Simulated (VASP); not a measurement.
Here is a VASP 6.6.1 calculation.

File INCAR:

```
SYSTEM = TePb
PREC = Accurate
ENCUT = 520
EDIFF = 1E-6
ISMEAR = -1
SIGMA = 0.02
LREAL = .FALSE.
LASPH = .TRUE.
NELM = 150
ALGO = Normal
ISIF = 2
LWAVE = .FALSE.
LCHARG = .TRUE.
MAGMOM = 0 0 0 0 0 0
LORBIT = 11
LSORBIT = .TRUE.
GGA_COMPAT = .FALSE.
LORBMOM = .TRUE.
GGA = PE
LVHAR = .TRUE.
NBANDS = 32
```

Contents of KPOINTS:

```
regular mesh
0
G
  8 8 8
  0 0 0
```

Contents of POSCAR:

```
TePb
1.0
    0.0000000000      3.2678555438      3.2678555438
    3.2678555438      0.0000000000      3.2678555438
    3.2678555438      3.2678555438      0.0000000000
Te Pb
1 1
Direct
    0.5000000000      0.5000000000      0.5000000000
    0.0000000000      0.0000000000      0.0000000000
```

Potentials or basis: VASP PAW PBE potentials, release 64 (Te, Pb_d).

Command:

```console
$ cat potpaw_PBE.64/Te/POTCAR potpaw_PBE.64/Pb_d/POTCAR > POTCAR
$ mpirun -np 1 vasp_ncl > vasp.out
```

(1) What does it give for the net moment?

(2) Estimate the pressure.

Results:

(1) 0.00 μB per cell.

(2) 0.5 GPa.

Time and hardware: the PBE single point with spin-orbit coupling behind this (2 atoms in its input) took 71 s of wall time on one MPI rank of Intel Xeon 6975P-C (Granite Rapids). The host was shared, so the time is rough.
